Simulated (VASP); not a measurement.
# AlGaAs2 (Cm) in VASP: single point with PBEsol

Aim: the single point of AlGaAs2 with PBEsol.

Program: VASP 6.6.1. These are calculated values, not measurements. Logs are shortened: lines on timing, memory, paths and dates and some standing lists are left out, and cuts for length are marked.

## (1) The cell of the first run

The structure is monoclinic, space group Cm (No. 8). The conventional cell has a = 13.295 Å, b = 4.011 Å, c = 11.797 Å, α = 90.00°, β = 114.18°, γ = 90.00°. Al (site symmetry m) has 4 As at 2.45 to 2.46 Å within 3.2 Å. Within 3.2 Å of Al (site symmetry m) lie 4 As at 2.45 to 2.46 Å. Al (site symmetry m) has 4 As at 2.45 to 2.90 Å within 3.2 Å. Ga (site symmetry m) has 4 As at 2.46 to 2.75 Å within 3.2 Å. Within 3.2 Å of Ga (site symmetry m) lie 4 As at 2.46 Å. Ga (site symmetry m) has 4 As at 2.46 Å within 3.2 Å. As (site symmetry m) has 1 Al at 2.46 Å and 3 Ga at 2.46 to 2.75 Å within 3.2 Å. As (site symmetry m) has 1 Al at 2.46 Å and 3 Ga at 2.46 Å within 3.2 Å.

## (2) Single point, PBEsol (the distance across one plane changed)

Input file INCAR:

```
  PREC = Accurate
  ENCUT = 500
  EDIFF = 1E-6
  ISMEAR = 0
  SIGMA = 0.05
  LREAL = F
  LASPH = T
  NELM = 120
  ALGO = Normal
  ISIF = 2
  LWAVE = F
  LCHARG = F
  GGA = PS
  NBANDS = 51
  ISYM = 0
  GGA_COMPAT = F
```

Input file KPOINTS:

```
regular mesh
0
Gamma
  7 4 3
```

Input file POSCAR:

```
AlGaAs2
1.0
    2.0056614335     -3.4739075056      0.0000000000
    2.0056614335     -1.1579691685     -6.5458783057
   10.4546995477      3.7200852611      0.0870979378
Al Ga As
3 3 6
Direct
    0.3368803004      0.0036301284      0.2184592709
    0.6758420498      0.0078593308      0.5363065697
    1.0148037992      0.0120885332      0.8541538684
    0.6678949352      0.5004068823      0.0596532473
    0.0068566846      0.5046360847      0.3775005461
    0.3458184341      0.5088652871      0.6953478448
    0.1822883116      0.6373614645      0.8939119122
    0.5043648128      0.6289030597      0.2582173147
    0.8433265622      0.6331322621      0.5760646135
    0.8354525818      0.1255161846      0.0994286519
    0.1744143312      0.1297453870      0.4172759507
    0.5133760806      0.1339745894      0.7351232494
```

Potentials or basis: VASP PAW PBE potentials, release 64 (Al, Ga_d, As).

Command:

```sh
cat potpaw_PBE.64/Al/POTCAR potpaw_PBE.64/Ga_d/POTCAR potpaw_PBE.64/As/POTCAR > POTCAR
mpirun -np 1 vasp_std > vasp.out
```

OUTCAR:

```text
PREC = Accurate
   ENCUT = 500
   EDIFF = 1E-6
   ISMEAR = 0
   LREAL = F
   LASPH = T
   NELM = 120
   ISIF = 2
   GGA = PS
   ISYM = 0

 ion  position               nearest neighbor table
   1  0.337  0.004  0.218-  10 2.45  10 2.45  11 2.45   8 2.46
   2  0.676  0.008  0.536-  12 2.45  11 2.45  11 2.45   9 2.46
   3  0.015  0.012  0.854-  12 2.45  12 2.45   7 2.46  10 2.90
   4  0.668  0.500  0.060-  10 2.46   8 2.46   7 2.75   7 2.75
   5  0.007  0.505  0.378-  11 2.46   9 2.46   8 2.46   8 2.46
   6  0.346  0.509  0.695-  12 2.46   9 2.46   7 2.46   9 2.46
   7  0.182  0.637  0.894-   3 2.46   6 2.46   4 2.75   4 2.75
   8  0.504  0.629  0.258-   1 2.46   4 2.46   5 2.46   5 2.46
   9  0.843  0.633  0.576-   2 2.46   6 2.46   5 2.46   6 2.46
  10  0.835  0.126  0.099-   1 2.45   1 2.45   4 2.46   3 2.90
  11  0.174  0.130  0.417-   2 2.45   2 2.45   1 2.45   5 2.46
  12  0.513  0.134  0.735-   2 2.45   3 2.45   3 2.45   6 2.46

IMPORTANT INFORMATION: All symmetrisations will be switched off!
NOSYMM: (Re-)initialisation of all symmetry stuff for point group C_1.

----------------------------------------------------------------------------------------

                                     Primitive cell

  volume of cell :     286.9824

  direct lattice vectors                    reciprocal lattice vectors
     2.005661433 -3.473907506  0.000000000     0.084501238 -0.239073471  0.068183453
     2.005661433 -1.157969168 -6.545878306     0.001054316  0.000608710 -0.152552525
    10.454699548  3.720085261  0.087097938     0.079237526  0.045747807  0.016185620

  length of vectors
     4.011322867  6.943492866 11.097178156     0.262574879  0.152557383  0.092916207

  position of ions in fractional coordinates (direct lattice)
     0.336880300  0.003630128  0.218459271
     0.675842050  0.007859331  0.536306570
     0.014803799  0.012088533  0.854153868
     0.667894935  0.500406882  0.059653247
     0.006856685  0.504636085  0.377500546
     0.345818434  0.508865287  0.695347845
     0.182288312  0.637361465  0.893911912
     0.504364813  0.628903060  0.258217315
     0.843326562  0.633132262  0.576064614
     0.835452582  0.125516185  0.099428652
     0.174414331  0.129745387  0.417275951
     0.513376081  0.133974589  0.735123249

  ion indices of the primitive-cell ions
   primitive index   ion index
                 1           1
                 2           2
                 3           3
                 4           4
                 5           5
                 6           6
                 7           7
                 8           8
                 9           9
                10          10
                11          11
                12          12

----------------------------------------------------------------------------------------

 KPOINTS: regular mesh

Automatic generation of k-mesh.
 Grid dimensions read from file:
 generate k-points for:    7    4    3

 Generating k-lattice:

  Cartesian coordinates                     Fractional coordinates (reciprocal lattice)
     0.012071605 -0.034153353  0.009740493     0.142857143  0.000000000  0.000000000
     0.000263579  0.000152177 -0.038138131     0.000000000  0.250000000  0.000000000
     0.026412509  0.015249269  0.005395207    -0.000000000 -0.000000000  0.333333333

  Length of vectors
     0.037510697  0.038139346  0.030972069

  Shift w.r.t. Gamma in fractional coordinates (k-lattice)
     0.000000000  0.000000000  0.000000000

 -----------------------------------------------------------------------------
|                                                                             |
|           W    W    AA    RRRRR   N    N  II  N    N   GGGG   !!!           |
|           W    W   A  A   R    R  NN   N  II  NN   N  G    G  !!!           |
|           W    W  A    A  R    R  N N  N  II  N N  N  G       !!!           |
|           W WW W  AAAAAA  RRRRR   N  N N  II  N  N N  G  GGG   !            |
|           WW  WW  A    A  R   R   N   NN  II  N   NN  G    G                |
|           W    W  A    A  R    R  N    N  II  N    N   GGGG   !!!           |
|                                                                             |
|     Your reciprocal lattice and k-lattice belong to different lattice       |
|     classes:                                                                |
|                                                                             |
|        The reciprocal lattice is base-centered monoclinic,                  |
|        whereas your k-lattice is triclinic.                                 |
|                                                                             |
|     Results are often still useful ...                                      |
|                                                                             |
 -----------------------------------------------------------------------------

 WARNING: IBZKPT: internal override: KBLOWUP is changed to .FALSE.
      ... skipping the blow-up phase ...

 Subroutine IBZKPT returns following result:
 ===========================================

 Found     43 irreducible k-points:

 Following reciprocal coordinates:
            Coordinates               Weight
  0.000000  0.000000  0.000000      1.000000
  0.142857  0.000000  0.000000      2.000000
  0.285714  0.000000  0.000000      2.000000
  0.428571 -0.000000  0.000000      2.000000
  0.000000  0.250000  0.000000      2.000000
  0.142857  0.250000  0.000000      2.000000
[... 16 lines left out ...]
  0.000000  0.250000  0.333333      2.000000
  0.142857  0.250000  0.333333      2.000000
 [... further k-points ...]
   k-points           NKPTS =     43   k-points in BZ     NKDIM =     43   number of bands    NBANDS=     51
   number of dos      NEDOS =    301   number of ions     NIONS =     12
   total plane-waves  NPLWV = 136080
   dimension x,y,z NGX =    30 NGY =   54 NGZ =   84
   dimension x,y,z NGXF=    60 NGYF=  108 NGZF=  168
   ions per type =               3   3   6
   NGX,Y,Z   is equivalent  to a cutoff of  12.43, 12.93, 12.58 a.u.
   NGXF,Y,Z  is equivalent  to a cutoff of  24.87, 25.86, 25.17 a.u.
 SYSTEM =  unknown system
   PREC   = accura    normal or accurate (medium, high low for compatibility)
   ISTART =      0    job   : 0-new  1-cont  2-samecut
   ICHARG =      2    charge: 1-file 2-atom 10-const
   ISPIN  =      1    spin polarized calculation?
   LNONCOLLINEAR =      F non collinear calculations
   LSORBIT =      F    spin-orbit coupling
   LASPH  =      T    aspherical Exc in radial PAW
   ENCUT  =  500.0 eV  36.75 Ry    6.06 a.u.   7.31 12.66 20.23*2*pi/ulx,y,z
   NELM   =    120;   NELMIN=  2; NELMDL= -5     # of ELM steps
   EDIFF  = 0.1E-05   stopping-criterion for ELM
   LREAL  =      F    real-space projection
   EDIFFG = 0.1E-04   stopping-criterion for IOM
   NSW    =      0    number of steps for IOM
   IBRION =     -1    ionic relax: 0-MD 1-quasi-New 2-CG
   NFREE  =      0    steps in history (QN), initial steepest desc. (CG)
   ISIF   =      2    stress and relaxation
   ISYM   =      0    0-nonsym 1-usesym 2-fastsym
   POTIM  = 0.5000    time-step for ionic-motion
   TEBEG  =    0.0;   TEEND  =   0.0 temperature during run
   PSTRESS=    0.0 pullay stress
   NELECT =      78.0000    total number of electrons
   NUPDOWN=      -1.0000    fix difference up-down
   EMIN   =  10.00;   EMAX   =-10.00  energy-range for DOS
   EFERMI =   0.00;   METHOD = LEGACY
   ISMEAR =     0;   SIGMA  =   0.05  broadening in eV -4-tet -1-fermi 0-gaus
   EFERMI_NEDOS =   21; number of points for ismear=-14 and -15
   IALGO  =     38    algorithm
   IMIX   =      4    mixing-type and parameters
     AMIX     =   0.40;   BMIX     =  1.00
     AMIX_MAG =   1.60;   BMIX_MAG =  1.00
  volume/ion in A,a.u.               =      23.92       161.39
  Fermi-wavevector in a.u.,A,eV,Ry     =   1.060444  2.003950 15.300330  1.124543
  Thomas-Fermi vector in A             =   2.195826
   LORBIT       =      0    0 simple, 1 ext, 2 COOP (PROOUT), +10 PAW based schemes
   GGA     = PS    functional components
   LHFCALC =     F    Hartree Fock is set to
   AEXX    =    0.0000 exact exchange contribution
   IVDW    =     0    specifies the selected vdW correction
   LEPSILON=     F    determine dielectric tensor
   LRPA    =     F    only Hartree local field effects (RPA)
 non-spin polarized calculation
 Gauss-broadening in eV      SIGMA  =   0.05
  energy-cutoff  :      500.00
  volume of cell :      286.98
 maximum number of plane-waves:      7321
 NGX is ok and might be reduce to    30
   NGX = 15   NGY = 25   NGZ = 41

 number of electron      78.0000013 magnetization

 Free energy of the ion-electron system (eV)
  ---------------------------------------------------
  ext. energy  EPLUGINS =         0.00000000
  ---------------------------------------------------
  free energy    TOTEN  =       -56.45928141 eV

  energy without entropy =      -56.45826855  energy(sigma->0) =      -56.45877498

 E-fermi :   3.7982     XC(G=0):  -9.2528

 val. band max:        3.7711857942   @ k =   0.0000   0.0000   0.0000
 cond. band min:       3.8008704581   @ k =   0.0000   0.0000   0.0000
 fundamental gap:      0.0296846639
 Fermi energy:         3.7982398287

 k-point     1 :       0.0000    0.0000    0.0000
  band No.  band energies     occupation
      1     -11.3485      2.00000
      2     -11.3228      2.00000
      3     -11.2875      2.00000
      4     -11.2542      2.00000
      5     -11.2395      2.00000
      6     -11.2359      2.00000
[... 43 lines left out ...]
     50       7.7381      0.00000
     51       7.9052      0.00000
[... 1240 lines left out ...]
     50       7.6983      0.00000
     51       7.8669      0.00000

 [... further k-points ...]

------------------------ aborting loop because EDIFF is reached ----------------------------------------

  FORCE on cell =-STRESS in cart. coord.  units (eV):
  Direction    XX          YY          ZZ          XY          YZ          ZX
  --------------------------------------------------------------------------------------
  -------------------------------------------------------------------------------------
  Total       -6.0298909     -3.0213260     -0.9714015     -2.6072570     -0.4606995     -0.8098502
  in kB      -33.6639258    -16.8675848     -5.4231810    -14.5559031     -2.5720121     -4.5212655
  external PRESSURE =     -18.6515639 kB  Pullay stress =       0.0000000 kB

 VOLUME and BASIS-vectors are now :
 -----------------------------------------------------------------------------
  energy-cutoff  :      500.00
  volume of cell :      286.98
      direct lattice vectors                 reciprocal lattice vectors
     2.005661433 -3.473907506  0.000000000     0.084501238 -0.239073471  0.068183453
     2.005661433 -1.157969168 -6.545878306     0.001054316  0.000608710 -0.152552525
    10.454699548  3.720085261  0.087097938     0.079237526  0.045747807  0.016185620

 POSITION                                       TOTAL-FORCE (eV/Angst)
 -----------------------------------------------------------------------------------
      2.96687     -0.36181     -0.00474        -0.147471     -0.084530     -0.132626
      6.97820     -0.36181     -0.00474        -0.051033     -0.029272      0.046834
      8.98386      3.11210     -0.00474         0.915072      0.528663      0.132582
      2.96687     -2.67775     -3.27041        -1.312913     -0.756760     -0.505964
      4.97254      0.79616     -3.27041        -0.002773     -0.000538      0.093470
      8.98386      0.79616     -3.27041         0.125063      0.071820      0.048393
     10.98952      1.95413     -4.09423         1.446411      0.835216      0.602297
      4.97254     -1.51978     -4.09423        -0.117027     -0.068739     -0.127601
      8.98386     -1.51978     -4.09423        -0.028044     -0.017358     -0.012117
      2.96687     -2.67775     -0.81295        -1.135222     -0.656157      0.146269
      4.97254      0.79616     -0.81295         0.074736      0.043396     -0.058985
      8.98386      0.79616     -0.81295         0.233202      0.134259     -0.232552
 -----------------------------------------------------------------------------------
    total drift:                                0.001366      0.000200     -0.000145

  FREE ENERGIE OF THE ION-ELECTRON SYSTEM (eV)
  ---------------------------------------------------
  free  energy   TOTEN  =       -56.4592814055 eV

  energy  without entropy=      -56.4582685520  energy(sigma->0) =      -56.45877498
```

It took 23 min on 1 thread of Intel Xeon 8259CL, shared host; peak memory 0.66 GiB.

What came out:

- Free energy: -56.4593 eV
- Pressure: -1.9 GPa
- Largest force: 1.776 eV/Å
- Band gap on the k mesh: 0.03 eV

Forces on the atoms (eV/Å):
```
Al  -0.147 -0.085 -0.133
Al  -0.051 -0.029  0.047
Al   0.915  0.529  0.133
Ga  -1.313 -0.757 -0.506
Ga  -0.003 -0.001  0.093
Ga   0.125  0.072  0.048
As   1.446  0.835  0.602
As  -0.117 -0.069 -0.128
As  -0.028 -0.017 -0.012
As  -1.135 -0.656  0.146
As   0.075  0.043 -0.059
As   0.233  0.134 -0.233
```

Stress tensor (GPa, compression positive):
```
-3.37 -1.46 -0.45
-1.46 -1.69 -0.26
-0.45 -0.26 -0.54
```

Caveat: the cell differs from its parent crystal (the distance across one plane changed); semilocal functionals underestimate gaps, and a narrow one can read as zero; the PAW data sets were made with another functional, which shifts forces and pressure a little.
